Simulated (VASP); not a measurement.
Set up this calculation in VASP 6.6.1, as the native input.

| Item | Value |
| --- | --- |
| Task | single point |
| Functional | r2SCAN |
| Potentials or basis | VASP PAW PBE potentials, release 64 (Si, O) |
| Cutoff | 520 eV |
| k mesh | 8 × 8 × 8 |
| Occupations | gaussian, width 0.02 eV |
| Spin | no spin polarisation |
| Dipole correction | no |
| Further INCAR settings | ALGO = Normal; EDIFF = 1e-07; NBANDS = 25 |

Crystal: SiO2.

```
Si O
1.0
    -2.32603    2.32603    3.63776
     2.32603   -2.32603    3.63776
     2.32603    2.32603   -3.63776
Si O
2 4
Direct
  0.00000 0.00000 0.00000
  0.75000 0.25000 0.50000
  0.01368 0.62500 0.88868
  0.37500 0.26368 0.38868
  0.73632 0.12500 0.11132
  0.87500 0.98632 0.61132
```

The input as run:

POSCAR

```
SiO2
1.0
   -2.3260324043      2.3260324043      3.6377589187
    2.3260324043     -2.3260324043      3.6377589187
    2.3260324043      2.3260324043     -3.6377589187
Si O
2 4
Direct
    0.0000000000      0.0000000000      0.0000000000
    0.7500000000      0.2500000000      0.5000000000
    1.0136842890      0.6250000000      0.8886842890
    0.3750000000      0.2636842890      0.3886842890
    0.7363157110      0.1250000000      0.1113157110
    0.8750000000     -0.0136842890      0.6113157110
```

INCAR.step1

```
ALGO     = Normal         # electronic algorithm
EDIFF    = 1E-4           # SCF threshold, eV
ENCUT    = 520            # plane-wave cutoff, eV
GGA      = PE             # functional
ISMEAR   = 0              # smearing method
LASPH    = True           # aspherical terms in the spheres
LCHARG   = False          # write CHGCAR
LREAL    = False          # projectors in reciprocal space
LWAVE    = True           # write WAVECAR
NBANDS   = 25             # bands
NELM     = 100            # most SCF steps
PREC     = Accurate       # precision mode
SIGMA    = 0.02           # smearing width, eV
```

INCAR.step2

```
ALGO     = Normal         # electronic algorithm
EDIFF    = 1E-7           # SCF threshold, eV
ENCUT    = 520            # plane-wave cutoff, eV
ISIF     = 2              # what is computed and relaxed
ISMEAR   = 0              # smearing method
ISTART   = 1            
LASPH    = True           # aspherical terms in the spheres
LCHARG   = False          # write CHGCAR
LMIXTAU  = True         
LREAL    = False          # projectors in reciprocal space
LWAVE    = False          # write WAVECAR
METAGGA  = R2SCAN         # meta-GGA
NBANDS   = 25             # bands
NELM     = 100            # most SCF steps
PREC     = Accurate       # precision mode
SIGMA    = 0.02           # smearing width, eV
```

KPOINTS

```
k-points
0
Gamma
  8 8 8
```

Potentials or basis: VASP PAW PBE potentials, release 64 (Si, O).

Run with:

```sh
$ cat potpaw_PBE.64/Si/POTCAR potpaw_PBE.64/O/POTCAR > POTCAR
$ cp INCAR.step1 INCAR
$ mpirun -np 1 vasp_std > vasp.out
$ cp INCAR.step2 INCAR
$ mpirun -np 1 vasp_std > vasp.out
```

Results of the run:

The pressure is 3.8 GPa, the largest force is 0.009 eV/Å and the band gap on the k mesh is 7.06 eV.

Caveat: the cell stands under pressure; the PAW data sets were made with another functional, which shifts forces and pressure a little.

Wall time 4.4 min on 1 thread of Intel(R) Xeon(R) Platinum 8488C (Sapphire Rapids), on a shared host, peak memory 0.25 GiB.
